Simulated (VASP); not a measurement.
# GaF in VASP: a series of runs

Runs on GaF. Level: PBE. Tasks: single point.

All numbers are computed with VASP 6.6.1; they aren't measurements. Logs are shortened: lines on timing, memory, paths and dates and some standing lists are left out, and cuts for length are marked.

### Step 1. The cell of the first run

It takes space group P4/mmm (No. 123, tetragonal). Conventional cell: a = 2.888 Å, b = 2.888 Å, c = 3.916 Å, α = 90.00°, β = 90.00°, γ = 90.00°. Ga (site symmetry 4/mmm) has 8 F at 2.83 Å and 4 Ga at 2.89 Å within 3.7 Å. Within 3.7 Å of F (site symmetry 4/mmm) lie 8 Ga at 2.83 Å and 4 F at 2.89 Å.

### Step 2. Single point, PBE (16.33 Å³/atom)

INCAR reads:

```
SYSTEM = GaF
ALGO = Normal
EDIFF = 1E-6
ENCUT = 600
GGA = PE
GGA_COMPAT = .False.
ISIF = 2
ISMEAR = -1
LASPH = .True.
LCHARG = .False.
LREAL = .False.
LWAVE = .False.
NBANDS = 17
NELM = 120
PREC = Accurate
SIGMA = 0.05
```

KPOINTS reads:

```
k-points
0
Gamma
  9 9 7
  0 0 0
```

POSCAR reads:

```
GaF
1.0
    2.8876551000      0.0000000000      0.0000000000
    0.0000000000      2.8876551000      0.0000000000
    0.0000000000      0.0000000000      3.9161309000
Ga F
1 1
Direct
    0.0000000000      0.0000000000      0.0000000000
    0.5000000000      0.5000000000      0.5000000000
```

Potentials or basis: VASP PAW PBE potentials, release 64 (Ga_d, F).

The run is started by

```console
$ cat potpaw_PBE.64/Ga_d/POTCAR potpaw_PBE.64/F/POTCAR > POTCAR
$ mpirun -np 1 vasp_std > vasp.out
```

OUTCAR:

```text
SYSTEM = GaF
   EDIFF = 1E-6
   ENCUT = 600
   GGA = PE
   ISIF = 2
   ISMEAR = -1
   LASPH = .True.
   LREAL = .False.
   NELM = 120
   PREC = Accurate

 ion  position               nearest neighbor table
   1  0.000  0.000  0.000-
   2  0.500  0.500  0.500-

  LATTYP: Found a simple tetragonal cell.
 ALAT       =     2.8876551000
 C/A-ratio  =     1.3561629642

  Lattice vectors:

 A1 = (   2.8876551000,   0.0000000000,   0.0000000000)
 A2 = (   0.0000000000,   2.8876551000,   0.0000000000)
 A3 = (   0.0000000000,   0.0000000000,   3.9161309000)

Analysis of symmetry for initial positions (statically):
=====================================================================
 Subroutine PRICEL returns:
 Original cell was already a primitive cell.

 Routine SETGRP: Setting up the symmetry group for a
 simple tetragonal supercell.

 Subroutine GETGRP returns: Found 16 space group operations
 (whereof 16 operations were pure point group operations)
 out of a pool of 16 trial point group operations.

The static configuration has the point symmetry D_4h.

Analysis of symmetry for dynamics (positions and initial velocities):
=====================================================================
 Subroutine PRICEL returns:
 Original cell was already a primitive cell.

 Routine SETGRP: Setting up the symmetry group for a
 simple tetragonal supercell.

 Subroutine GETGRP returns: Found 16 space group operations
 (whereof 16 operations were pure point group operations)
 out of a pool of 16 trial point group operations.

The dynamic configuration has the point symmetry D_4h.

 Subroutine INISYM returns: Found 16 space group operations
 (whereof 16 operations are pure point group operations),
 and found     1 'primitive' translations

----------------------------------------------------------------------------------------

                                     Primitive cell

  volume of cell :      32.6549

  direct lattice vectors                    reciprocal lattice vectors
     2.887655100  0.000000000  0.000000000     0.346301745  0.000000000  0.000000000
     0.000000000  2.887655100  0.000000000     0.000000000  0.346301745  0.000000000
     0.000000000  0.000000000  3.916130900     0.000000000  0.000000000  0.255354079

  length of vectors
     2.887655100  2.887655100  3.916130900     0.346301745  0.346301745  0.255354079

  position of ions in fractional coordinates (direct lattice)
     0.000000000  0.000000000  0.000000000
     0.500000000  0.500000000  0.500000000

  ion indices of the primitive-cell ions
   primitive index   ion index
                 1           1
                 2           2

----------------------------------------------------------------------------------------

 KPOINTS: k-points

Automatic generation of k-mesh.
 Grid dimensions read from file:
 generate k-points for:    9    9    7

 Generating k-lattice:

  Cartesian coordinates                     Fractional coordinates (reciprocal lattice)
     0.038477972  0.000000000  0.000000000     0.111111111  0.000000000  0.000000000
     0.000000000  0.038477972  0.000000000     0.000000000  0.111111111  0.000000000
     0.000000000  0.000000000  0.036479154     0.000000000  0.000000000  0.142857143

  Length of vectors
     0.038477972  0.038477972  0.036479154

  Shift w.r.t. Gamma in fractional coordinates (k-lattice)
     0.000000000  0.000000000  0.000000000

 Subroutine IBZKPT returns following result:
 ===========================================

 Found     60 irreducible k-points:

 Following reciprocal coordinates:
            Coordinates               Weight
  0.000000  0.000000  0.000000      1.000000
  0.111111  0.000000  0.000000      4.000000
  0.222222  0.000000  0.000000      4.000000
  0.333333  0.000000  0.000000      4.000000
  0.444444  0.000000  0.000000      4.000000
  0.111111  0.111111  0.000000      4.000000
[... 16 lines left out ...]
  0.333333  0.111111  0.142857     16.000000
  0.444444  0.111111  0.142857     16.000000
 [... further k-points ...]
   k-points           NKPTS =     60   k-points in BZ     NKDIM =     60   number of bands    NBANDS=     17
   number of dos      NEDOS =    301   number of ions     NIONS =      2
   total plane-waves  NPLWV =  18432
   dimension x,y,z NGX =    24 NGY =   24 NGZ =   32
   dimension x,y,z NGXF=    48 NGYF=   48 NGZF=   64
   ions per type =               1   1
   NGX,Y,Z   is equivalent  to a cutoff of  13.82, 13.82, 13.58 a.u.
   NGXF,Y,Z  is equivalent  to a cutoff of  27.63, 27.63, 27.17 a.u.
 SYSTEM =  GaF
   PREC   = accura    normal or accurate (medium, high low for compatibility)
   ISTART =      0    job   : 0-new  1-cont  2-samecut
   ICHARG =      2    charge: 1-file 2-atom 10-const
   ISPIN  =      1    spin polarized calculation?
   LNONCOLLINEAR =      F non collinear calculations
   LSORBIT =      F    spin-orbit coupling
   LASPH  =      T    aspherical Exc in radial PAW
   ENCUT  =  600.0 eV  44.10 Ry    6.64 a.u.   5.77  5.77  7.82*2*pi/ulx,y,z
   NELM   =    120;   NELMIN=  2; NELMDL= -5     # of ELM steps
   EDIFF  = 0.1E-05   stopping-criterion for ELM
   LREAL  =      F    real-space projection
   EDIFFG = 0.1E-04   stopping-criterion for IOM
   NSW    =      0    number of steps for IOM
   IBRION =     -1    ionic relax: 0-MD 1-quasi-New 2-CG
   NFREE  =      0    steps in history (QN), initial steepest desc. (CG)
   ISIF   =      2    stress and relaxation
   ISYM   =      2    0-nonsym 1-usesym 2-fastsym
   POTIM  = 0.5000    time-step for ionic-motion
   TEBEG  =    0.0;   TEEND  =   0.0 temperature during run
   PSTRESS=    0.0 pullay stress
   NELECT =      20.0000    total number of electrons
   NUPDOWN=      -1.0000    fix difference up-down
   EMIN   =  10.00;   EMAX   =-10.00  energy-range for DOS
   EFERMI =   0.00;   METHOD = LEGACY
   ISMEAR =    -1;   SIGMA  =   0.05  broadening in eV -4-tet -1-fermi 0-gaus
   EFERMI_NEDOS =   21; number of points for ismear=-14 and -15
   IALGO  =     38    algorithm
   IMIX   =      4    mixing-type and parameters
     AMIX     =   0.40;   BMIX     =  1.00
     AMIX_MAG =   1.60;   BMIX_MAG =  1.00
  volume/ion in A,a.u.               =      16.33       110.18
  Fermi-wavevector in a.u.,A,eV,Ry     =   1.390280  2.627248 26.298401  1.932878
  Thomas-Fermi vector in A             =   2.514230
   LORBIT       =      0    0 simple, 1 ext, 2 COOP (PROOUT), +10 PAW based schemes
   GGA     = PE    functional components
   LHFCALC =     F    Hartree Fock is set to
   AEXX    =    0.0000 exact exchange contribution
   IVDW    =     0    specifies the selected vdW correction
   LEPSILON=     F    determine dielectric tensor
   LRPA    =     F    only Hartree local field effects (RPA)
 non-spin polarized calculation
  energy-cutoff  :      600.00
  volume of cell :       32.65
 maximum number of plane-waves:      1103
 NGX is ok and might be reduce to    24
   NGX = 11   NGY = 11   NGZ = 15

 number of electron      19.9999993 magnetization

 Free energy of the ion-electron system (eV)
  ---------------------------------------------------
  ext. energy  EPLUGINS =         0.00000000
  ---------------------------------------------------
  free energy    TOTEN  =        -7.17148649 eV

  energy without entropy =       -7.17093946  energy(sigma->0) =       -7.17121297

 E-fermi :   1.8926     XC(G=0):  -9.9304

 val. band max:        1.6946077829   @ k =   0.4444   0.4444   0.2857
 cond. band min:       2.0141291920   @ k =   0.4444   0.0000   0.0000
 fundamental gap:      0.3195214091
 Fermi energy:         1.8926362809

 k-point     1 :       0.0000    0.0000    0.0000
  band No.  band energies     occupation
      1     -19.4834      2.00000
      2     -12.6086      2.00000
      3     -12.4667      2.00000
      4     -12.3020      2.00000
      5     -12.3020      2.00000
      6     -12.2836      2.00000
[... 9 lines left out ...]
     16      18.9123      0.00000
     17      23.5808      0.00000

 k-point     2 :       0.1111    0.0000    0.0000
  band No.  band energies     occupation
      1     -19.4563      2.00000
      2     -12.5889      2.00000
      3     -12.4531      2.00000
      4     -12.3156      2.00000
      5     -12.3009      2.00000
      6     -12.2939      2.00000
[... 9 lines left out ...]
     16      20.0755      0.00000
     17      20.9426      0.00000

 k-point     3 :       0.2222    0.0000    0.0000
  band No.  band energies     occupation
      1     -19.3866      2.00000
      2     -12.5521      2.00000
      3     -12.4066      2.00000
      4     -12.3497      2.00000
      5     -12.3198      2.00000
      6     -12.2981      2.00000
[... 9 lines left out ...]
     16      18.5478      0.00000
     17      21.6587      0.00000

 k-point     4 :       0.3333    0.0000    0.0000
  band No.  band energies     occupation
      1     -19.3056      2.00000
      2     -12.5278      2.00000
      3     -12.3879      2.00000
      4     -12.3491      2.00000
      5     -12.3384      2.00000
      6     -12.2950      2.00000
[... 9 lines left out ...]
     16      18.1790      0.00000
     17      19.7399      0.00000
[... 343 lines left out ...]
      1     -19.3558      2.00000
      2     -12.5213      2.00000
      3     -12.4008      2.00000
      4     -12.3471      2.00000
      5     -12.3311      2.00000
      6     -12.3114      2.00000
[... 9 lines left out ...]
     16      19.1830      0.00000
     17      20.7727      0.00000

 k-point    23 :       0.3333    0.1111    0.1429
  band No.  band energies     occupation
      1     -19.2785      2.00000
      2     -12.4942      2.00000
      3     -12.3833      2.00000
      4     -12.3630      2.00000
      5     -12.3327      2.00000
      6     -12.3079      2.00000
[... 9 lines left out ...]
     16      18.2170      0.00000
     17      21.0190      0.00000

 k-point    24 :       0.4444    0.1111    0.1429
  band No.  band energies     occupation
      1     -19.2271      2.00000
      2     -12.4833      2.00000
      3     -12.4067      2.00000
      4     -12.3819      2.00000
      5     -12.3056      2.00000
      6     -12.2842      2.00000
[... 9 lines left out ...]
     16      16.8129      0.00000
     17      20.1485      0.00000

 [... further k-points ...]

------------------------ aborting loop because EDIFF is reached ----------------------------------------

  FORCE on cell =-STRESS in cart. coord.  units (eV):
  Direction    XX          YY          ZZ          XY          YZ          ZX
  --------------------------------------------------------------------------------------
  -------------------------------------------------------------------------------------
  Total        0.2302831      0.2302831     -2.8984788      0.0000000      0.0000000     -0.0000000
  in kB       11.2986043     11.2986043   -142.2108965      0.0000000      0.0000000     -0.0000000
  external PRESSURE =     -39.8712293 kB  Pullay stress =       0.0000000 kB

 VOLUME and BASIS-vectors are now :
 -----------------------------------------------------------------------------
  energy-cutoff  :      600.00
  volume of cell :       32.65
      direct lattice vectors                 reciprocal lattice vectors
     2.887655100  0.000000000  0.000000000     0.346301745  0.000000000  0.000000000
     0.000000000  2.887655100  0.000000000     0.000000000  0.346301745  0.000000000
     0.000000000  0.000000000  3.916130900     0.000000000  0.000000000  0.255354079

 POSITION                                       TOTAL-FORCE (eV/Angst)
 -----------------------------------------------------------------------------------
      0.00000      0.00000      0.00000         0.000000      0.000000      0.000000
      1.44383      1.44383      1.95807         0.000000      0.000000      0.000000
 -----------------------------------------------------------------------------------
    total drift:                                0.000000      0.000000     -0.000000

  FREE ENERGIE OF THE ION-ELECTRON SYSTEM (eV)
  ---------------------------------------------------
  free  energy   TOTEN  =        -7.1714864854 eV

  energy  without entropy=       -7.1709394590  energy(sigma->0) =       -7.17121297
```

Run time: 35 s. Hardware: 1 thread of Intel Xeon 8259CL, shared host; peak memory 0.17 GiB.

What came out:

| Property | Result |
| --- | --- |
| Free energy | -7.1715 eV |
| Pressure | -4.0 GPa |
| Band gap on the k mesh | 0.32 eV (least direct gap 1.57 eV) |

Caveat: the cell stands under tension; an odd mesh through Γ misses points on the zone boundary, where band edges can lie.

### Step 3. Single point, PBE (16.65 Å³/atom)

This run uses another cell than the first one, of 16.65 Å³/atom.

INCAR reads:

```
PREC     = Accurate       # precision mode
ENCUT    = 600            # plane-wave cutoff, eV
EDIFF    = 1E-6           # SCF threshold, eV
ISMEAR   = -1             # smearing method
SIGMA    = 0.05           # smearing width, eV
LREAL    = False          # projectors in reciprocal space
LASPH    = True           # aspherical terms in the spheres
NELM     = 120            # most SCF steps
ALGO     = Normal         # electronic algorithm
ISIF     = 2              # what is computed and relaxed
LWAVE    = False          # write WAVECAR
LCHARG   = False          # write CHGCAR
GGA      = PE             # functional
NBANDS   = 17             # bands
GGA_COMPAT= False
```

KPOINTS reads:

```
regular mesh
0
Gamma
  9 9 7
```

POSCAR reads:

```
GaF
1.0
    2.9067792010      0.0000000000      0.0000000000
    0.0000000000      2.9067792010      0.0000000000
    0.0000000000      0.0000000000      3.9420662976
Ga F
1 1
Direct
    0.0000000000      0.0000000000      0.0000000000
    0.5000000000      0.5000000000      0.5000000000
```

Potentials or basis: VASP PAW PBE potentials, release 64 (Ga_d, F).

The run is started by

```console
$ cat potpaw_PBE.64/Ga_d/POTCAR potpaw_PBE.64/F/POTCAR > POTCAR
$ mpirun -np 1 vasp_std > vasp.out
```

OUTCAR:

```text
PREC = Accurate
   ENCUT = 600
   EDIFF = 1E-6
   ISMEAR = -1
   LREAL = False
   LASPH = True
   NELM = 120
   ISIF = 2
   GGA = PE

 ion  position               nearest neighbor table
   1  0.000  0.000  0.000-
   2  0.500  0.500  0.500-

  LATTYP: Found a simple tetragonal cell.
 ALAT       =     2.9067792010
 C/A-ratio  =     1.3561629642

  Lattice vectors:

 A1 = (   2.9067792010,   0.0000000000,   0.0000000000)
 A2 = (   0.0000000000,   2.9067792010,   0.0000000000)
 A3 = (   0.0000000000,   0.0000000000,   3.9420662976)

Analysis of symmetry for initial positions (statically):
=====================================================================
 Subroutine PRICEL returns:
 Original cell was already a primitive cell.

 Routine SETGRP: Setting up the symmetry group for a
 simple tetragonal supercell.

 Subroutine GETGRP returns: Found 16 space group operations
 (whereof 16 operations were pure point group operations)
 out of a pool of 16 trial point group operations.

[... 158 lines left out ...]
  free energy    TOTEN  =        -7.15521706 eV

  energy without entropy =       -7.15489896  energy(sigma->0) =       -7.15505801

 E-fermi :   1.6912     XC(G=0):  -9.8309

 val. band max:        1.4573824115   @ k =   0.4444   0.4444   0.2857
 cond. band min:       1.8482717866   @ k =   0.4444   0.0000   0.0000
 fundamental gap:      0.3908893752
 Fermi energy:         1.6912011190

 k-point     1 :       0.0000    0.0000    0.0000
  band No.  band energies     occupation
      1     -19.5469      2.00000
      2     -12.7672      2.00000
      3     -12.6285      2.00000
      4     -12.4732      2.00000
      5     -12.4732      2.00000
      6     -12.4580      2.00000
[... 457 lines left out ...]
      4     -12.5511      2.00000
      5     -12.4766      2.00000
      6     -12.4560      2.00000
[... 9 lines left out ...]
     16      16.5351      0.00000
     17      19.8133      0.00000

 [... further k-points ...]

------------------------ aborting loop because EDIFF is reached ----------------------------------------

  FORCE on cell =-STRESS in cart. coord.  units (eV):
  Direction    XX          YY          ZZ          XY          YZ          ZX
  --------------------------------------------------------------------------------------
  -------------------------------------------------------------------------------------
  Total        0.1246502      0.1246502     -3.0819144      0.0000000      0.0000000     -0.0000000
  in kB        5.9959156      5.9959156   -148.2460543      0.0000000      0.0000000     -0.0000000
  external PRESSURE =     -45.4180744 kB  Pullay stress =       0.0000000 kB

 VOLUME and BASIS-vectors are now :
 -----------------------------------------------------------------------------
  energy-cutoff  :      600.00
  volume of cell :       33.31
      direct lattice vectors                 reciprocal lattice vectors
     2.906779201  0.000000000  0.000000000     0.344023378  0.000000000  0.000000000
     0.000000000  2.906779201  0.000000000     0.000000000  0.344023378  0.000000000
     0.000000000  0.000000000  3.942066298     0.000000000  0.000000000  0.253674070

 POSITION                                       TOTAL-FORCE (eV/Angst)
 -----------------------------------------------------------------------------------
      0.00000      0.00000      0.00000         0.000000      0.000000      0.000000
      1.45339      1.45339      1.97103         0.000000      0.000000      0.000000
 -----------------------------------------------------------------------------------
    total drift:                                0.000000      0.000000     -0.000000

  FREE ENERGIE OF THE ION-ELECTRON SYSTEM (eV)
  ---------------------------------------------------
  free  energy   TOTEN  =        -7.1552170565 eV

  energy  without entropy=       -7.1548989574  energy(sigma->0) =       -7.15505801
```

stdout:

```text
POSCAR found type information on POSCAR GaF
 POSCAR found :  2 types and       2 ions
 scaLAPACK will be used
 LDA part: xc-table for (Slater+PW92), standard interpolation
 POSCAR, INCAR and KPOINTS ok, starting setup
 FFT: planning ... GRIDC
 FFT: planning ... GRID_SOFT
 FFT: planning ... GRID
 WAVECAR not read
 entering main loop
```

It took 38 s on 1 thread of Intel Xeon 8259CL, shared host; peak memory 0.17 GiB.

What came out:

```yaml
Free_energy: -7.1552 eV
Pressure: -4.5 GPa
Band_gap_on_the_k_mesh: 0.39 eV (least direct gap 1.55 eV)
```

Levels at points of the mesh, in eV from the valence-band top:
| k point | band 8 | band 9 | band 10 | band 11 | band 12 | band 13 |
| --- | --- | --- | --- | --- | --- | --- |
| (0.00, 0.00, 0.00) | -3.26 | -1.67 | -1.67 | 5.75 | 9.37 | 10.26 |

Caveat: the cell stands under tension; an odd mesh through Γ misses points on the zone boundary, where band edges can lie.

### Step 4. Single point, PBE (16.98 Å³/atom)

This run uses another cell than the first one, of 16.98 Å³/atom.

INCAR reads:

```
  ALGO = Normal
  EDIFF = 1E-6
  ENCUT = 600
  GGA = PE
  GGA_COMPAT = F
  ISIF = 2
  ISMEAR = -1
  LASPH = T
  LCHARG = F
  LREAL = F
  LWAVE = F
  NBANDS = 17
  NELM = 120
  PREC = Accurate
  SIGMA = 0.05
```

KPOINTS reads:

```
k-points
0
Gamma
  9 9 7
```

POSCAR reads:

```
GaF
1.0
    2.9256549196      0.0000000000      0.0000000000
    0.0000000000      2.9256549196      0.0000000000
    0.0000000000      0.0000000000      3.9676648479
Ga F
1 1
Direct
    0.0000000000      0.0000000000      0.0000000000
    0.5000000000      0.5000000000      0.5000000000
```

The run is started by

```console
$ cat potpaw_PBE.64/Ga_d/POTCAR potpaw_PBE.64/F/POTCAR > POTCAR
$ mpirun -np 1 vasp_std > vasp.out
```

Wall time 39 s (1 thread of Intel Xeon 8259CL, shared host); peak memory 0.17 GiB.

Results (log left out):

```
Free energy            : -7.1368 eV
Pressure               : -5.0 GPa
Band gap on the k mesh : 0.46 eV (least direct gap 1.53 eV)
```

Stress tensor (GPa, compression positive):
```
  0.12   0.00   0.00
  0.00   0.12   0.00
  0.00   0.00 -15.34
```

Levels at points of the mesh, in eV from the valence-band top:
```tsv
k point	band 8	band 9	band 10	band 11	band 12	band 13
(0.00, 0.00, 0.00)	-3.09	-1.53	-1.53	5.76	9.41	10.18
```

Caveat: the cell stands under tension; an odd mesh through Γ misses points on the zone boundary, where band edges can lie.

(Part 1 of 2 ends here.)
